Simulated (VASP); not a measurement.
# Ru (P6_3/mmc) in VASP: single point with PBE

Aim: the single point of Ru with PBE.

Program: VASP 6.6.1. These are calculated values, not measurements. Logs are shortened: lines on timing, memory, paths and dates and some standing lists are left out, and cuts for length are marked.

## 1. The cell of the first run

The structure is hexagonal, space group P6_3/mmc (No. 194). Conventional cell: a = 2.723 Å, b = 2.723 Å, c = 4.287 Å, α = 90.00°, β = 90.00°, γ = 120.00°. Ru (site symmetry -6m2) has 12 Ru at 2.66 to 2.72 Å within 3.5 Å.

## 2. Single point, PBE

INCAR

```
PREC = Accurate
ENCUT = 520
EDIFF = 1E-7
ISMEAR = 1
SIGMA = 0.1
LREAL = Auto
LASPH = True
NELM = 80
ALGO = Normal
ISIF = 2
LWAVE = False
LCHARG = False
GGA = PE
NBANDS = 276
LUSENCCL = False
```

KPOINTS

```
Automatic mesh
0
Gamma
  4 4 3
```

POSCAR

```
Ru
1.0
    8.1680144712      0.0000000871      0.0000000000
   -4.0840073110      7.0737079870      0.0000000000
    0.0000000000      0.0000000000      8.5740128135
Ru
36
Direct
    0.1111111111      0.2222222222      0.1250000000
    0.2222222222      0.1111111111      0.3750000000
    0.1111111111      0.2222222222      0.6250000000
    0.2222222222      0.1111111111      0.8750000000
    0.1111111111      0.5555555556      0.1250000000
    0.2222222222      0.4444444444      0.3750000000
    0.1111111111      0.5555555556      0.6250000000
    0.2222222222      0.4444444444      0.8750000000
    0.1111111111      0.8888888889      0.1250000000
    0.2222222222      0.7777777778      0.3750000000
    0.1111111111      0.8888888889      0.6250000000
    0.2222222222      0.7777777778      0.8750000000
    0.4444444444      0.2222222222      0.1250000000
    0.5555555556      0.1111111111      0.3750000000
    0.4444444444      0.2222222222      0.6250000000
    0.5555555556      0.1111111111      0.8750000000
    0.4444444444      0.5555555556      0.1250000000
    0.5555555556      0.4444444444      0.3750000000
    0.4444444444      0.5555555556      0.6250000000
    0.5555555556      0.4444444444      0.8750000000
    0.4444444444      0.8888888889      0.1250000000
    0.5555555556      0.7777777778      0.3750000000
    0.4444444444      0.8888888889      0.6250000000
    0.5555555556      0.7777777778      0.8750000000
    0.7777777778      0.2222222222      0.1250000000
    0.8888888889      0.1111111111      0.3750000000
    0.7777777778      0.2222222222      0.6250000000
    0.8888888889      0.1111111111      0.8750000000
    0.7777777778      0.5555555556      0.1250000000
    0.8888888889      0.4444444444      0.3750000000
    0.7777777778      0.5555555556      0.6250000000
    0.8888888889      0.4444444444      0.8750000000
    0.7777777778      0.8888888889      0.1250000000
    0.8888888889      0.7777777778      0.3750000000
    0.7777777778      0.8888888889      0.6250000000
    0.8888888889      0.7777777778      0.8750000000
```

Potentials or basis: VASP PAW PBE potentials, release 64 (Ru_pv).

Started as:

```bash
$ cat potpaw_PBE.64/Ru_pv/POTCAR > POTCAR
$ mpirun -np 1 vasp_std > vasp.out
```

OUTCAR:

```text
PREC = Accurate
   ENCUT = 520
   EDIFF = 1E-7
   ISMEAR = 1
   LREAL = Auto
   LASPH = True
   NELM = 80
   ISIF = 2
   GGA = PE

 ion  position               nearest neighbor table
   1  0.111  0.222  0.125-   2 2.66   4 2.66   6 2.66   8 2.66  26 2.66  28 2.66   9 2.72  13 2.72
                            25 2.72  33 2.72  17 2.72   5 2.72
   2  0.222  0.111  0.375-   1 2.66   3 2.66   9 2.66  11 2.66  13 2.66  15 2.66   6 2.72  10 2.72
                            26 2.72  34 2.72  18 2.72  14 2.72
   3  0.111  0.222  0.625-   2 2.66   4 2.66   6 2.66   8 2.66  26 2.66  28 2.66  11 2.72  15 2.72
                            27 2.72  35 2.72  19 2.72   7 2.72
   4  0.222  0.111  0.875-   1 2.66   3 2.66   9 2.66  11 2.66  13 2.66  15 2.66   8 2.72  12 2.72
                            28 2.72  36 2.72  20 2.72  16 2.72
   5  0.111  0.556  0.125-  10 2.66  12 2.66  30 2.66  32 2.66   6 2.66   8 2.66   9 2.72  17 2.72
                            29 2.72  21 2.72  25 2.72   1 2.72
   6  0.222  0.444  0.375-   1 2.66   3 2.66  17 2.66  19 2.66   5 2.66   7 2.66   2 2.72  30 2.72
                            26 2.72  10 2.72  18 2.72  22 2.72
   7  0.111  0.556  0.625-  10 2.66  12 2.66  30 2.66  32 2.66   6 2.66   8 2.66  11 2.72  19 2.72
                            31 2.72  23 2.72  27 2.72   3 2.72
   8  0.222  0.444  0.875-   1 2.66   3 2.66  17 2.66  19 2.66   5 2.66   7 2.66   4 2.72  32 2.72
                            28 2.72  12 2.72  20 2.72  24 2.72
   9  0.111  0.889  0.125-  10 2.66  12 2.66   2 2.66   4 2.66  34 2.66  36 2.66   5 2.72   1 2.72
                            21 2.72  33 2.72  29 2.72  13 2.72
  10  0.222  0.778  0.375-   9 2.66  11 2.66   5 2.66   7 2.66  21 2.66  23 2.66   2 2.72  34 2.72
                            30 2.72  14 2.72   6 2.72  22 2.72
  11  0.111  0.889  0.625-  10 2.66  12 2.66   2 2.66   4 2.66  34 2.66  36 2.66   7 2.72   3 2.72
                            23 2.72  35 2.72  31 2.72  15 2.72
[... 55 lines left out ...]
  Lattice vectors:

 A1 = (   8.1680144712,   0.0000000871,   0.0000000000)
 A2 = (  -4.0840073110,   7.0737079870,   0.0000000000)
 A3 = (   0.0000000000,   0.0000000000,   8.5740128135)

Analysis of symmetry for initial positions (statically):
=====================================================================
 Subroutine PRICEL returns following result:

  LATTYP: Found a hexagonal cell.
 ALAT       =     2.7226714901
 C/A-ratio  =     1.5745588193

  Lattice vectors:

 A1 = (   2.7226714901,   0.0000000290,   0.0000000000)
 A2 = (  -1.3613357702,   2.3579026621,   0.0000000000)
 A3 = (   0.0000000000,   0.0000000000,   4.2870064067)

  18 primitive cells build up your supercell.

 Routine SETGRP: Setting up the symmetry group for a
 hexagonal supercell.

 Subroutine GETGRP returns: Found 24 space group operations
 (whereof 12 operations were pure point group operations)
 out of a pool of 24 trial point group operations.

The static configuration has the point symmetry D_3d.
 The point group associated with its full space group is D_6h.

Analysis of symmetry for dynamics (positions and initial velocities):
=====================================================================
 Subroutine PRICEL returns following result:

  LATTYP: Found a hexagonal cell.
 ALAT       =     2.7226714901
 C/A-ratio  =     1.5745588193

  Lattice vectors:

 A1 = (   2.7226714901,   0.0000000290,   0.0000000000)
 A2 = (  -1.3613357702,   2.3579026621,   0.0000000000)
 A3 = (   0.0000000000,   0.0000000000,   4.2870064067)

  18 primitive cells build up your supercell.

 Routine SETGRP: Setting up the symmetry group for a
 hexagonal supercell.

 Subroutine GETGRP returns: Found 24 space group operations
 (whereof 12 operations were pure point group operations)
 out of a pool of 24 trial point group operations.

The dynamic configuration has the point symmetry D_3d.
 The point group associated with its full space group is D_6h.

 Subroutine INISYM returns: Found 24 space group operations
 (whereof 12 operations are pure point group operations),
 and found    18 'primitive' translations

----------------------------------------------------------------------------------------

                                     Primitive cell

  volume of cell :      27.5217

  direct lattice vectors                    reciprocal lattice vectors
     2.722671490  0.000000029  0.000000000     0.367286321  0.212052861 -0.000000000
    -1.361335770  2.357902662  0.000000000    -0.000000005  0.424105715  0.000000000
     0.000000000  0.000000000  4.287006407     0.000000000 -0.000000000  0.233263006

  length of vectors
     2.722671490  2.722671490  4.287006407     0.424105715  0.424105715  0.233263006

  position of ions in fractional coordinates (direct lattice)
     0.333333333  0.666666667  0.250000000
     0.666666667  0.333333333  0.750000000

  ion indices of the primitive-cell ions
   primitive index   ion index
                 1           1
                 2           2

----------------------------------------------------------------------------------------

 KPOINTS: Automatic mesh

Automatic generation of k-mesh.
 Grid dimensions read from file:
 generate k-points for:    4    4    3

 Generating k-lattice:

  Cartesian coordinates                     Fractional coordinates (reciprocal lattice)
     0.030607193  0.017671072 -0.000000000     0.250000000  0.000000000  0.000000000
    -0.000000000  0.035342143  0.000000000     0.000000000  0.250000000  0.000000000
     0.000000000 -0.000000000  0.038877168     0.000000000  0.000000000  0.333333333

  Length of vectors
     0.035342143  0.035342143  0.038877168

  Shift w.r.t. Gamma in fractional coordinates (k-lattice)
     0.000000000  0.000000000  0.000000000

 Subroutine IBZKPT returns following result:
 ===========================================

 Found      8 irreducible k-points:

 Following reciprocal coordinates:
            Coordinates               Weight
  0.000000  0.000000  0.000000      1.000000
  0.250000  0.000000  0.000000      6.000000
  0.500000  0.000000  0.000000      3.000000
  0.250000  0.250000  0.000000      6.000000
  0.000000  0.000000  0.333333      2.000000
  0.250000  0.000000  0.333333     12.000000
  0.500000  0.000000  0.333333      6.000000
  0.250000  0.250000  0.333333     12.000000
   k-points           NKPTS =      8   k-points in BZ     NKDIM =      8   number of bands    NBANDS=    276
   number of dos      NEDOS =    301   number of ions     NIONS =     36
   total plane-waves  NPLWV = 262144
   dimension x,y,z NGX =    64 NGY =   64 NGZ =   64
   dimension x,y,z NGXF=   128 NGYF=  128 NGZF=  128
   ions per type =              36
   NGX,Y,Z   is equivalent  to a cutoff of  13.03, 13.03, 12.41 a.u.
   NGXF,Y,Z  is equivalent  to a cutoff of  26.05, 26.05, 24.82 a.u.
 SYSTEM =  unknown system
   PREC   = accura    normal or accurate (medium, high low for compatibility)
   ISTART =      0    job   : 0-new  1-cont  2-samecut
   ICHARG =      2    charge: 1-file 2-atom 10-const
   ISPIN  =      1    spin polarized calculation?
   LNONCOLLINEAR =      F non collinear calculations
   LSORBIT =      F    spin-orbit coupling
   LASPH  =      T    aspherical Exc in radial PAW
   ENCUT  =  520.0 eV  38.22 Ry    6.18 a.u.  15.19 15.19 15.94*2*pi/ulx,y,z
   NELM   =     80;   NELMIN=  2; NELMDL= -5     # of ELM steps
   EDIFF  = 0.1E-06   stopping-criterion for ELM
   LREAL  =      T    real-space projection
   EDIFFG = 0.1E-05   stopping-criterion for IOM
   NSW    =      0    number of steps for IOM
   IBRION =     -1    ionic relax: 0-MD 1-quasi-New 2-CG
   NFREE  =      0    steps in history (QN), initial steepest desc. (CG)
   ISIF   =      2    stress and relaxation
   ISYM   =      2    0-nonsym 1-usesym 2-fastsym
   POTIM  = 0.5000    time-step for ionic-motion
   TEBEG  =    0.0;   TEEND  =   0.0 temperature during run
   PSTRESS=    0.0 pullay stress
   NELECT =     504.0000    total number of electrons
   NUPDOWN=      -1.0000    fix difference up-down
   EMIN   =  10.00;   EMAX   =-10.00  energy-range for DOS
   EFERMI =   0.00;   METHOD = LEGACY
   ISMEAR =     1;   SIGMA  =   0.10  broadening in eV -4-tet -1-fermi 0-gaus
   EFERMI_NEDOS =   21; number of points for ismear=-14 and -15
   IALGO  =     38    algorithm
   IMIX   =      4    mixing-type and parameters
     AMIX     =   0.40;   BMIX     =  1.00
     AMIX_MAG =   1.60;   BMIX_MAG =  1.00
  volume/ion in A,a.u.               =      13.76        92.86
  Fermi-wavevector in a.u.,A,eV,Ry     =   1.646528  3.111487 36.886130  2.711054
  Thomas-Fermi vector in A             =   2.736141
   LORBIT       =      0    0 simple, 1 ext, 2 COOP (PROOUT), +10 PAW based schemes
   GGA     = PE    functional components
   LHFCALC =     F    Hartree Fock is set to
   AEXX    =    0.0000 exact exchange contribution
   IVDW    =     0    specifies the selected vdW correction
   LEPSILON=     F    determine dielectric tensor
   LRPA    =     F    only Hartree local field effects (RPA)
 non-spin polarized calculation
 Methfessel and Paxton  Order N= 1 SIGMA  =   0.10
  energy-cutoff  :      520.00
  volume of cell :      495.39
 maximum number of plane-waves:     13352
 NGX is ok and might be reduce to    64

 number of electron     504.0000055 magnetization

 Free energy of the ion-electron system (eV)
  ---------------------------------------------------
  ext. energy  EPLUGINS =         0.00000000
  ---------------------------------------------------
  free energy    TOTEN  =      -332.55614814 eV

  energy without entropy =     -332.56571514  energy(sigma->0) =     -332.55933714

 E-fermi :  12.5549     XC(G=0): -14.0355

 val. band max:       12.5254358905   @ k =   0.2500   0.2500   0.3333
 cond. band min:      12.5818492339   @ k =   0.2500   0.0000   0.0000
 fundamental gap:      0.0564133434
 Fermi energy:        12.5548785028

 k-point     1 :       0.0000    0.0000    0.0000
  band No.  band energies     occupation
      1     -31.0011      2.00000
      2     -30.7724      2.00000
      3     -30.7724      2.00000
      4     -30.7724      2.00000
      5     -30.7724      2.00000
      6     -30.7566      2.00000
[... 2125 lines left out ...]
    263      13.3389     -0.00000
    264      13.4510     -0.00000
 [bands above 264 left out]

------------------------ aborting loop because EDIFF is reached ----------------------------------------

  FORCE on cell =-STRESS in cart. coord.  units (eV):
  Direction    XX          YY          ZZ          XY          YZ          ZX
  --------------------------------------------------------------------------------------
  -------------------------------------------------------------------------------------
  Total       -3.0584799     -3.0584799      4.7437774     -0.0000000     -0.0000000      0.0000000
  in kB       -9.8916435     -9.8916435     15.3421820     -0.0000000     -0.0000000      0.0000000
  external PRESSURE =      -1.4803683 kB  Pullay stress =       0.0000000 kB

 VOLUME and BASIS-vectors are now :
 -----------------------------------------------------------------------------
  energy-cutoff  :      520.00
  volume of cell :      495.39
      direct lattice vectors                 reciprocal lattice vectors
     8.168014471  0.000000087  0.000000000     0.122428774  0.070684287 -0.000000000
    -4.084007311  7.073707987  0.000000000    -0.000000002  0.141368572  0.000000000
     0.000000000  0.000000000  8.574012813     0.000000000 -0.000000000  0.116631503

 POSITION                                       TOTAL-FORCE (eV/Angst)
 -----------------------------------------------------------------------------------
     -0.00000      1.57194      1.07175        -0.000000     -0.000000     -0.000000
      1.36134      0.78597      3.21525         0.000000      0.000000      0.000000
     -0.00000      1.57194      5.35876        -0.000000      0.000000      0.000000
      1.36134      0.78597      7.50226         0.000000      0.000000      0.000000
     -1.36134      3.92984      1.07175        -0.000000      0.000000      0.000000
     -0.00000      3.14387      3.21525         0.000000     -0.000000     -0.000000
[... 28 lines left out ...]
      2.72267      6.28774      5.35876         0.000000     -0.000000      0.000000
      4.08401      5.50177      7.50226         0.000000     -0.000000      0.000000
 -----------------------------------------------------------------------------------
    total drift:                               -0.000000      0.000000      0.000000

  FREE ENERGIE OF THE ION-ELECTRON SYSTEM (eV)
  ---------------------------------------------------
  free  energy   TOTEN  =      -332.5561481386 eV

  energy  without entropy=     -332.5657151410  energy(sigma->0) =     -332.55933714
```

Wall time 6 min (1 × NVIDIA H100 80GB with 1 thread of AMD EPYC 7R13 (Zen 3), shared host); peak memory 1.9 GiB.

What came out:

- Free energy: -332.5561 eV
- Pressure: -0.1 GPa
- Band gap on the k mesh: zero (bands 252 and 253 overlap by 0.64 eV)

Stress tensor (GPa, compression positive):
```
-0.99  0.00  0.00
 0.00 -0.99  0.00
 0.00  0.00  1.53
```

The gap in the log of VASP goes by the Fermi energy; the results here count the filled bands.